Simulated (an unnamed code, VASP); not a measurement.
In3P2N in VASP and in the unnamed code

```
N P In
1.0
     3.96451    0.00000    0.00000
    -1.98225    3.43336    0.00000
     0.00000    0.00000    9.78175
N P In
1 2 3
Direct
  0.00000 0.00000 0.00025
  0.33333 0.66667 0.31810
  0.66667 0.33333 0.67718
  0.33333 0.66667 0.05747
  0.66667 0.33333 0.41842
  0.00000 0.00000 0.77859
```

Alike in both runs: task single point; functional r2SCAN; k mesh 12 × 12 × 4; occupations fermi-dirac, width 0.02 eV; no spin polarisation.

|  | VASP | unnamed code |
| --- | --- | --- |
| version | VASP 6.6.1 | unnamed code |
| potentials or method | VASP PAW PBE potentials, release 64 (N, P, In_d) | plane waves, PAW |
| plane-wave cutoff (eV) | 660 | 500 |
| valence electrons in the cell | 54 | 54 |

|  | VASP | unnamed code | unnamed code less VASP |
| --- | --- | --- | --- |
| pressure (GPa) | 0.0 | 0.0 | -0.03 |
| traceless stress, the component that is largest in VASP (GPa) | 0.08 | 0.08 | -0.008 |
| rms of the force components (eV/Å) | 0.017 | 0.004 | -0.0124 |

VASP's potentials were made for PBE, not for r2SCAN. Atom by atom the forces differ by 0.015 eV/Å (rms over components).

Time and hardware:

- unnamed code: 29 s of wall time on 4 threads of an Arm Neoverse V1, started by `dft run input.yaml --threads 4 --pin off --max-ram 6451MiB --backend cpu --events-out ev --progress --plain --runs-dir out`.

Each time is that of a single run on a host shared with other jobs, which can slow it. A run may also have computed things that aren't shown. The unnamed code was a development build. These times show the scale of the cost.
